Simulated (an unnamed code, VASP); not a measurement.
Two plane-wave programs on ZrS

INCAR

```
  PREC = Accurate
  ENCUT = 520
  EDIFF = 1E-7
  ISMEAR = 0
  SIGMA = 0.15
  LREAL = F
  LASPH = T
  NELM = 80
  ALGO = Normal
  ISIF = 2
  LWAVE = F
  LCHARG = F
  GGA = PS
  NBANDS = 16
```

The input KPOINTS:

```
regular mesh
0
Gamma
  16 16 16
```

The input POSCAR:

```
ZrS
1.0
   -0.1035141801      2.5326703735      2.5326703735
    2.5326703735     -0.1035141801      2.5326703735
    2.5326703735      2.5326703735     -0.1035141801
Zr S
1 1
Direct
    0.0000000000      0.0000000000      0.0000000000
    0.5000000000      0.5000000000      0.5000000000
```

Input for the unnamed code:

```yaml
crystal:
  lattice:
    - [-0.1035141801, 2.5326703735, 2.5326703735]
    - [2.5326703735, -0.1035141801, 2.5326703735]
    - [2.5326703735, 2.5326703735, -0.1035141801]
  atoms:
    - { symbol: Zr, position: [0.0, 0.0, 0.0] }
    - { symbol: S, position: [0.5, 0.5, 0.5] }
basis:
  ecutwfc: 420
kpoints:
  mp_grid: { grid: [16, 16, 16] }
hamiltonian:
  xc: pbesol
  pseudopotentials: { kind: paw, paw: { folder: soft_1 } }
scf:
  occupations: { method: gaussian, width: 0.15 }
output:
  forces: true
  stress: true
  eigenvalues: true
```

Alike in both runs: task single point; functional PBEsol; k mesh 16 × 16 × 16; occupations gaussian, width 0.15 eV; no spin polarisation.

```csv
,VASP,unnamed code
version,VASP 6.6.1,unnamed code
potentials or method,"VASP PAW PBE potentials, release 64 (Zr_sv, S)","scalar-relativistic, plane waves, PAW"
plane-wave cutoff (eV),520,420
valence electrons in the cell,18,18
```

The unnamed code gave:

| Item | Value |
| --- | --- |
| gap on the k mesh at the Fermi level (eV) | none |
| pressure (GPa) | 0.0 |
| traceless stress, the component that is largest in VASP (GPa) | 1.18 |

**Question.** What did VASP give for the same quantities?

**Answer.** gap on the k mesh at the Fermi level (eV): none; pressure (GPa): 0.2; traceless stress, the component that is largest in VASP (GPa): 1.16.

VASP's potentials were made for PBE, not for PBEsol, and the unnamed code warns of the same on its side. A gap of «none» marks a metal or a gap that the smearing closes.

Run times:

|  | unnamed code | VASP |
| --- | --- | --- |
| wall time | 25 s | not given |
| run on | 1 thread | 1 core |
| processor | Arm Neoverse N1 | Intel Xeon Platinum 8488C (Sapphire Rapids) |
| launch command | `dft run input.yaml --threads 1 --pin off --max-ram 2048MiB --backend cpu --events-out ev --progress --plain --runs-dir out` | `mpirun -np 1 vasp_std > vasp.out` |

Each time is that of a single run on a host shared with other jobs, which can slow it. A run may also have computed things that aren't shown. The unnamed code was a development build.
